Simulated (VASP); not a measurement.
# Si4BW (F-43m) in VASP: a series of runs

The runs below take Si4BW through single point, relaxation of cell and atoms, with PBE.

Program: VASP 6.6.1. These are calculated values, not measurements. Logs are shortened: lines on timing, memory, paths and dates and some standing lists are left out, and cuts for length are marked.

### Step 1. The cell of the first run

It takes space group F-43m (No. 216, cubic). The conventional cell has a = 7.132 Å, b = 7.132 Å, c = 7.132 Å, α = 90.00°, β = 90.00°, γ = 90.00°. Within 3.3 Å of Si (site symmetry 3m) lie 6 Si at 2.52 Å and 3 W at 2.96 Å and 3 B at 2.96 Å. B (site symmetry -43m) has 12 Si at 2.96 Å and 4 W at 3.09 Å within 3.9 Å. W (site symmetry -43m) has 12 Si at 2.96 Å and 4 B at 3.09 Å within 3.9 Å.

The cell was generated, and may not be a known phase.

### Step 2. Single point, PBE

INCAR reads:

```
SYSTEM = Si4BW
PREC = Accurate
ENCUT = 500
EDIFF = 1E-6
ISMEAR = 0
SIGMA = 0.1
LREAL = .FALSE.
LASPH = .TRUE.
NELM = 120
ALGO = Normal
ISIF = 2
LWAVE = .FALSE.
LCHARG = .FALSE.
GGA = PE
NBANDS = 26
GGA_COMPAT = .FALSE.
```

KPOINTS reads:

```
regular mesh
0
G
  4 4 4
  0 0 0
```

POSCAR reads:

```
Si4BW
1.0
    0.0000000000      3.5657934800      3.5657934800
    3.5657934800      0.0000000000      3.5657934800
    3.5657934800      3.5657934800      0.0000000000
Si B W
4 1 1
Direct
    0.8751160500      0.3749613200      0.3749613200
    0.3749613200      0.3749613200      0.3749613200
    0.3749613200      0.8751160500      0.3749613200
    0.3749613200      0.3749613200      0.8751160500
    0.7500000000      0.7500000000      0.7500000000
    0.0000000000      0.0000000000      0.0000000000
```

Potentials or basis: VASP PAW PBE potentials, release 64 (Si, B, W_sv).

On the command line:

```console
cat potpaw_PBE.64/Si/POTCAR potpaw_PBE.64/B/POTCAR potpaw_PBE.64/W_sv/POTCAR > POTCAR
mpirun -np 1 vasp_std > vasp.out
```

OUTCAR:

```text
SYSTEM = Si4BW
   PREC = Accurate
   ENCUT = 500
   EDIFF = 1E-6
   ISMEAR = 0
   LREAL = .FALSE.
   LASPH = .TRUE.
   NELM = 120
   ISIF = 2
   GGA = PE

 ion  position               nearest neighbor table
   1  0.875  0.375  0.375-   2 2.52   3 2.52   4 2.52   3 2.52   4 2.52   2 2.52   6 2.96   6 2.96
                             6 2.96
   2  0.375  0.375  0.375-   1 2.52   3 2.52   4 2.52   1 2.52   3 2.52   4 2.52   6 2.96   6 2.96
                             6 2.96
   3  0.375  0.875  0.375-   1 2.52   2 2.52   4 2.52   1 2.52   4 2.52   2 2.52   6 2.96   6 2.96
                             6 2.96
   4  0.375  0.375  0.875-   1 2.52   2 2.52   3 2.52   3 2.52   1 2.52   2 2.52   6 2.96   6 2.96
                             6 2.96
   5  0.750  0.750  0.750-
   6  0.000  0.000  0.000-   4 2.96   4 2.96   1 2.96   1 2.96   3 2.96   3 2.96   2 2.96   2 2.96
                             2 2.96   1 2.96   3 2.96   4 2.96

  LATTYP: Found a face centered cubic cell.
 ALAT       =     7.1315869600

  Lattice vectors:

 A1 = (   0.0000000000,   3.5657934800,   3.5657934800)
 A2 = (   3.5657934800,   0.0000000000,   3.5657934800)
 A3 = (   3.5657934800,   3.5657934800,   0.0000000000)

Analysis of symmetry for initial positions (statically):
=====================================================================
 Subroutine PRICEL returns:
 Original cell was already a primitive cell.

 Routine SETGRP: Setting up the symmetry group for a
 face centered cubic supercell.

 Subroutine GETGRP returns: Found 24 space group operations
 (whereof 24 operations were pure point group operations)
 out of a pool of 48 trial point group operations.

The static configuration has the point symmetry T_d .

Analysis of symmetry for dynamics (positions and initial velocities):
=====================================================================
 Subroutine PRICEL returns:
 Original cell was already a primitive cell.

 Routine SETGRP: Setting up the symmetry group for a
 face centered cubic supercell.

 Subroutine GETGRP returns: Found 24 space group operations
 (whereof 24 operations were pure point group operations)
 out of a pool of 48 trial point group operations.

The dynamic configuration has the point symmetry T_d .

 Subroutine INISYM returns: Found 24 space group operations
 (whereof 24 operations are pure point group operations),
 and found     1 'primitive' translations

----------------------------------------------------------------------------------------

                                     Primitive cell

  volume of cell :      90.6773

  direct lattice vectors                    reciprocal lattice vectors
     0.000000000  3.565793480  3.565793480    -0.140221245  0.140221245  0.140221245
     3.565793480  0.000000000  3.565793480     0.140221245 -0.140221245  0.140221245
     3.565793480  3.565793480  0.000000000     0.140221245  0.140221245 -0.140221245

  length of vectors
     5.042793500  5.042793500  5.042793500     0.242870320  0.242870320  0.242870320

  position of ions in fractional coordinates (direct lattice)
     0.875116050  0.374961320  0.374961320
     0.374961320  0.374961320  0.374961320
     0.374961320  0.875116050  0.374961320
     0.374961320  0.374961320  0.875116050
     0.750000000  0.750000000  0.750000000
     0.000000000  0.000000000  0.000000000

  ion indices of the primitive-cell ions
   primitive index   ion index
                 1           1
                 2           2
                 3           3
                 4           4
                 5           5
                 6           6

----------------------------------------------------------------------------------------

 KPOINTS: regular mesh

Automatic generation of k-mesh.
 Grid dimensions read from file:
 generate k-points for:    4    4    4

 Generating k-lattice:

  Cartesian coordinates                     Fractional coordinates (reciprocal lattice)
    -0.035055311  0.035055311  0.035055311     0.250000000  0.000000000  0.000000000
     0.035055311 -0.035055311  0.035055311     0.000000000  0.250000000  0.000000000
     0.035055311  0.035055311 -0.035055311     0.000000000  0.000000000  0.250000000

  Length of vectors
     0.060717580  0.060717580  0.060717580

  Shift w.r.t. Gamma in fractional coordinates (k-lattice)
     0.000000000  0.000000000  0.000000000

 Subroutine IBZKPT returns following result:
 ===========================================

 Found      8 irreducible k-points:

 Following reciprocal coordinates:
            Coordinates               Weight
  0.000000  0.000000  0.000000      1.000000
  0.250000  0.000000  0.000000      8.000000
  0.500000  0.000000  0.000000      4.000000
  0.250000  0.250000  0.000000      6.000000
  0.500000  0.250000  0.000000     24.000000
 -0.250000  0.250000  0.000000     12.000000
  0.500000  0.500000  0.000000      3.000000
 -0.250000  0.500000  0.250000      6.000000
   k-points           NKPTS =      8   k-points in BZ     NKDIM =      8   number of bands    NBANDS=     26
   number of dos      NEDOS =    301   number of ions     NIONS =      6
   total plane-waves  NPLWV =  64000
   dimension x,y,z NGX =    40 NGY =   40 NGZ =   40
   dimension x,y,z NGXF=    80 NGYF=   80 NGZF=   80
   ions per type =               4   1   1
   NGX,Y,Z   is equivalent  to a cutoff of  13.19, 13.19, 13.19 a.u.
   NGXF,Y,Z  is equivalent  to a cutoff of  26.37, 26.37, 26.37 a.u.
 SYSTEM =  Si4BW
   PREC   = accura    normal or accurate (medium, high low for compatibility)
   ISTART =      0    job   : 0-new  1-cont  2-samecut
   ICHARG =      2    charge: 1-file 2-atom 10-const
   ISPIN  =      1    spin polarized calculation?
   LNONCOLLINEAR =      F non collinear calculations
   LSORBIT =      F    spin-orbit coupling
   LASPH  =      T    aspherical Exc in radial PAW
   ENCUT  =  500.0 eV  36.75 Ry    6.06 a.u.   9.19  9.19  9.19*2*pi/ulx,y,z
   NELM   =    120;   NELMIN=  2; NELMDL= -5     # of ELM steps
   EDIFF  = 0.1E-05   stopping-criterion for ELM
   LREAL  =      F    real-space projection
   EDIFFG = 0.1E-04   stopping-criterion for IOM
   NSW    =      0    number of steps for IOM
   IBRION =     -1    ionic relax: 0-MD 1-quasi-New 2-CG
   NFREE  =      0    steps in history (QN), initial steepest desc. (CG)
   ISIF   =      2    stress and relaxation
   ISYM   =      2    0-nonsym 1-usesym 2-fastsym
   POTIM  = 0.5000    time-step for ionic-motion
   TEBEG  =    0.0;   TEEND  =   0.0 temperature during run
   PSTRESS=    0.0 pullay stress
   NELECT =      33.0000    total number of electrons
   NUPDOWN=      -1.0000    fix difference up-down
   EMIN   =  10.00;   EMAX   =-10.00  energy-range for DOS
   EFERMI =   0.00;   METHOD = LEGACY
   ISMEAR =     0;   SIGMA  =   0.10  broadening in eV -4-tet -1-fermi 0-gaus
   EFERMI_NEDOS =   21; number of points for ismear=-14 and -15
   IALGO  =     38    algorithm
   IMIX   =      4    mixing-type and parameters
     AMIX     =   0.40;   BMIX     =  1.00
     AMIX_MAG =   1.60;   BMIX_MAG =  1.00
  volume/ion in A,a.u.               =      15.11       101.99
  Fermi-wavevector in a.u.,A,eV,Ry     =   1.168817  2.208744 18.587379  1.366134
  Thomas-Fermi vector in A             =   2.305299
   LORBIT       =      0    0 simple, 1 ext, 2 COOP (PROOUT), +10 PAW based schemes
   GGA     = PE    functional components
   LHFCALC =     F    Hartree Fock is set to
   AEXX    =    0.0000 exact exchange contribution
   IVDW    =     0    specifies the selected vdW correction
   LEPSILON=     F    determine dielectric tensor
   LRPA    =     F    only Hartree local field effects (RPA)
 non-spin polarized calculation
 Gauss-broadening in eV      SIGMA  =   0.10
  energy-cutoff  :      500.00
  volume of cell :       90.68
 maximum number of plane-waves:      2332
 NGX is ok and might be reduce to    40

 number of electron      32.9999998 magnetization

 Free energy of the ion-electron system (eV)
  ---------------------------------------------------
  ext. energy  EPLUGINS =         0.00000000
  ---------------------------------------------------
  free energy    TOTEN  =       -35.05711327 eV

  energy without entropy =      -35.04271272  energy(sigma->0) =      -35.04991300

 E-fermi :   8.7941     XC(G=0): -11.2394

 val. band max:        8.6585371189   @ k =   0.5000   0.2500   0.0000
 cond. band min:       8.8254706488   @ k =   0.5000   0.0000   0.0000
 fundamental gap:      0.1669335299
 Fermi energy:         8.7941388222

 k-point     1 :       0.0000    0.0000    0.0000
  band No.  band energies     occupation
      1     -65.8846      2.00000
      2     -30.0124      2.00000
      3     -30.0124      2.00000
      4     -30.0124      2.00000
      5      -4.9407      2.00000
      6       1.3833      2.00000
[... 18 lines left out ...]
     25      15.9393      0.00000
     26      15.9393      0.00000

 k-point     2 :       0.2500    0.0000    0.0000
  band No.  band energies     occupation
      1     -65.8846      2.00000
      2     -30.0133      2.00000
      3     -30.0126      2.00000
      4     -30.0126      2.00000
      5      -4.4632      2.00000
      6      -0.3698      2.00000
[... 18 lines left out ...]
     25      13.3433      0.00000
     26      13.3863      0.00000

 k-point     3 :       0.5000    0.0000    0.0000
  band No.  band energies     occupation
      1     -65.8846      2.00000
      2     -30.0141      2.00000
      3     -30.0127      2.00000
      4     -30.0127      2.00000
      5      -3.5731      2.00000
      6      -2.0082      2.00000
[... 18 lines left out ...]
     25      13.1753      0.00000
     26      13.1970      0.00000

 k-point     4 :       0.2500    0.2500    0.0000
  band No.  band energies     occupation
      1     -65.8846      2.00000
      2     -30.0132      2.00000
      3     -30.0128      2.00000
      4     -30.0128      2.00000
      5      -4.3014      2.00000
      6      -0.4395      2.00000
[... 18 lines left out ...]
     25      13.7330      0.00000
     26      13.7330      0.00000

 k-point     5 :       0.5000    0.2500    0.0000
  band No.  band energies     occupation
      1     -65.8846      2.00000
      2     -30.0138      2.00000
      3     -30.0131      2.00000
      4     -30.0129      2.00000
      5      -3.3725      2.00000
      6      -1.8051      2.00000
[... 18 lines left out ...]
     25      12.4589      0.00000
     26      13.3829      0.00000

 k-point     6 :      -0.2500    0.2500    0.0000
  band No.  band energies     occupation
      1     -65.8846      2.00000
      2     -30.0136      2.00000
      3     -30.0131      2.00000
      4     -30.0127      2.00000
      5      -3.7445      2.00000
      6      -1.3236      2.00000
[... 18 lines left out ...]
     25      13.6017      0.00000
     26      14.1460      0.00000

 k-point     7 :       0.5000    0.5000    0.0000
  band No.  band energies     occupation
      1     -65.8846      2.00000
      2     -30.0140      2.00000
      3     -30.0131      2.00000
      4     -30.0131      2.00000
      5      -2.6352      2.00000
      6      -2.5971      2.00000
[... 18 lines left out ...]
     25      13.4354      0.00000
     26      13.4367      0.00000

 k-point     8 :      -0.2500    0.5000    0.2500
  band No.  band energies     occupation
      1     -65.8846      2.00000
      2     -30.0136      2.00000
      3     -30.0134      2.00000
      4     -30.0131      2.00000
      5      -2.5858      2.00000
      6      -2.4740      2.00000
[... 18 lines left out ...]
     25      12.4058      0.00000
     26      13.6274      0.00000

------------------------ aborting loop because EDIFF is reached ----------------------------------------

  FORCE on cell =-STRESS in cart. coord.  units (eV):
  Direction    XX          YY          ZZ          XY          YZ          ZX
  --------------------------------------------------------------------------------------
  -------------------------------------------------------------------------------------
  Total       -8.7844017     -8.7844017     -8.7844017      0.0000000      0.0000000      0.0000000
  in kB     -155.2116140   -155.2116140   -155.2116140      0.0000000      0.0000000      0.0000000
  external PRESSURE =    -155.2116140 kB  Pullay stress =       0.0000000 kB

 VOLUME and BASIS-vectors are now :
 -----------------------------------------------------------------------------
  energy-cutoff  :      500.00
  volume of cell :       90.68
      direct lattice vectors                 reciprocal lattice vectors
     0.000000000  3.565793480  3.565793480    -0.140221245  0.140221245  0.140221245
     3.565793480  0.000000000  3.565793480     0.140221245 -0.140221245  0.140221245
     3.565793480  3.565793480  0.000000000     0.140221245  0.140221245 -0.140221245

 POSITION                                       TOTAL-FORCE (eV/Angst)
 -----------------------------------------------------------------------------------
      2.67407      4.45752      4.45752         0.055917     -0.055917     -0.055917
      2.67407      2.67407      2.67407         0.055917      0.055917      0.055917
      4.45752      2.67407      4.45752        -0.055917      0.055917     -0.055917
      4.45752      4.45752      2.67407        -0.055917     -0.055917      0.055917
      5.34869      5.34869      5.34869        -0.000000      0.000000      0.000000
      0.00000      0.00000      0.00000        -0.000000      0.000000      0.000000
 -----------------------------------------------------------------------------------
    total drift:                               -0.000001     -0.000001     -0.000001

  FREE ENERGIE OF THE ION-ELECTRON SYSTEM (eV)
  ---------------------------------------------------
  free  energy   TOTEN  =       -35.0571132729 eV

  energy  without entropy=      -35.0427127219  energy(sigma->0) =      -35.04991300
```

Run time: 36 s. Hardware: 1 thread of Intel Xeon 8481C, shared host; peak memory 0.24 GiB.

Results:

* Free energy: -35.0571 eV
* Pressure: -15.5 GPa
* Largest force: 0.097 eV/Å
* Band gap on the k mesh: zero (an odd number of electrons rules out a gap without spin polarisation)

Forces in eV/Å, atoms in the order of the input:
```
Si   0.056 -0.056 -0.056
Si   0.056  0.056  0.056
Si  -0.056  0.056 -0.056
Si  -0.056 -0.056  0.056
B    0.000  0.000  0.000
W    0.000  0.000  0.000
```

Caveat: the k points lie up to 0.38 Å⁻¹ apart, too coarse for converged energies and pressures of a metal; spin-orbit coupling is left out, which moves the levels of the heavy elements; an odd number of electrons without spin polarisation forces a metal; a magnetic or distorted state may lie lower.

### Step 3. Relaxation of cell and atoms, PBE

This run uses another cell than the first one, of 13.13 Å³/atom.

INCAR reads:

```
PREC = Accurate ; ENCUT = 500
EDIFF = 1E-7 ; ISMEAR = 0
SIGMA = 0.1 ; LREAL = False
LASPH = True ; NELM = 120
ALGO = Normal ; ISIF = 3
LWAVE = False ; LCHARG = False
GGA = PE ; IBRION = 2
NSW = 100 ; EDIFFG = -0.01
GGA_COMPAT = False ; NELMIN = 4
```

KPOINTS reads:

```
regular mesh
0
Gamma
  10 10 10
```

POSCAR reads:

```
Si4BW
1.0
    0.0000000000      3.4023544425      3.4023544425
    3.4023544425      0.0000000000      3.4023544425
    3.4023544425      3.4023544425      0.0000000000
Si B W
4 1 1
Direct
    0.6243767630      0.6243767630      0.1268697109
    0.6243767630      0.1268697109      0.6243767630
    0.1268697109      0.6243767630      0.6243767630
    0.6243767630      0.6243767630      0.6243767630
    0.2500000000      0.2500000000      0.2500000000
    0.0000000000      0.0000000000      0.0000000000
```

Potentials or basis: VASP PAW PBE potentials, release 64 (Si, B, W_sv).

On the command line:

```console
cat potpaw_PBE.64/Si/POTCAR potpaw_PBE.64/B/POTCAR potpaw_PBE.64/W_sv/POTCAR > POTCAR
mpirun -np 1 vasp_std > vasp.out
```

It took 2.2 min on 1 thread of Intel Xeon 8481C, shared host; peak memory 0.26 GiB.

The run converged. Its results:

```yaml
Free_energy: -35.8591 eV
Relaxed_volume: 13.08 Å³/atom
Relaxed_cell: a = 4.805 Å, b = 4.805 Å, c = 4.805 Å, α = 60.00°, β = 60.00°, γ = 60.00°
Space_group_after_relaxing_to_0.1_Å: F-43m (No. 216)
Energy_gained_by_relaxing: 0.1 meV/atom
Ionic_steps: 3
Pressure_after_relaxing: 0.0 GPa
Band_gap_on_the_k_mesh: zero (an odd number of electrons rules out a gap without spin polarisation)
```

The path:
```csv
step,energy change (eV),largest force (eV/Å),pressure (GPa),volume (Å³)
1,0.0000,0.0245,-0.59,78.77
2,-0.0003,0.0195,0.44,78.22
3,-0.0006,0.0009,0.01,78.45
```

Final structure:
```
Si B W
1.0
     0.00000    3.39773    3.39773
     3.39773    0.00000    3.39773
     3.39773    3.39773    0.00000
Si B W
4 1 1
Direct
  0.62432 0.62432 0.12704
  0.62432 0.12704 0.62432
  0.12704 0.62432 0.62432
  0.62432 0.62432 0.62432
  0.25000 0.25000 0.25000
  0.00000 0.00000 0.00000
```

Levels at points of the mesh, in eV from the Fermi level:
```csv
k point,band 14,band 15,band 16,band 17,band 18,band 19,band 20
"(0.00, 0.00, 0.00)",-4.54,-4.54,-0.68,-0.68,-0.68,1.60,2.11
"(0.50, 0.00, 0.00)",-2.91,-1.20,0.13,0.61,0.61,0.90,0.90
"(0.50, 0.50, 0.00)",-2.15,-1.40,0.34,0.40,0.67,0.67,1.81
```

Caveat: spin-orbit coupling is left out, which moves the levels of the heavy elements; an odd number of electrons without spin polarisation forces a metal; a magnetic or distorted state may lie lower.

The gap in the log of VASP goes by the Fermi energy; the results here count the filled bands.